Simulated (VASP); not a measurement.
SnS2: single point with PBE+D3(BJ)

Slab: SnS2, a slab with vacuum.

```
S Sn
1.0
     3.66500    0.00000    0.00000
    -1.83250    3.17398    0.00000
     0.00000    0.00000   31.91554
S Sn
2 1
Cartesian
  0.0000 0.0000 14.5512
  1.8325 1.0580 17.3652
  0.0000 2.1160 15.9582
```

| Property | Result |
| --- | --- |
| Program | VASP 6.6.1 |
| Task | single point |
| Functional | PBE |
| Dispersion | D3(BJ) |
| Potentials or basis | VASP PAW PBE potentials, release 64 (S, Sn_d) |
| Cutoff | 400 eV |
| k mesh | 9 × 9 × 1 |
| Occupations | gaussian, width 0.02 eV |
| Spin | no spin polarisation |

```
Largest force              : 0.865 eV/Å
Band gap on the k mesh     : 1.89 eV, indirect (least direct gap 2.06 eV)
Dispersion energy per atom : -0.236 eV
```

Forces on the atoms (eV/Å):
```
S    0.000  0.000 -0.865
S    0.000  0.000  0.865
Sn   0.000  0.000  0.000
```

Levels at points of the mesh, in eV from the valence-band top:
```tsv
k point	band 9	band 10	band 11	band 12	band 13	band 14	band 15	band 16	band 17	band 18
(0.00, 0.00, 0.00)	-0.59	-0.56	-0.56	-0.14	-0.14	2.65	3.84	5.51	5.51	6.50
```

Wall time 73 s on 1 thread of Intel(R) Xeon(R) 6975P-C (Granite Rapids) (shared host), peak memory 0.36 GiB.

Caveat: spin-orbit coupling is left out, which moves the levels of the heavy elements.
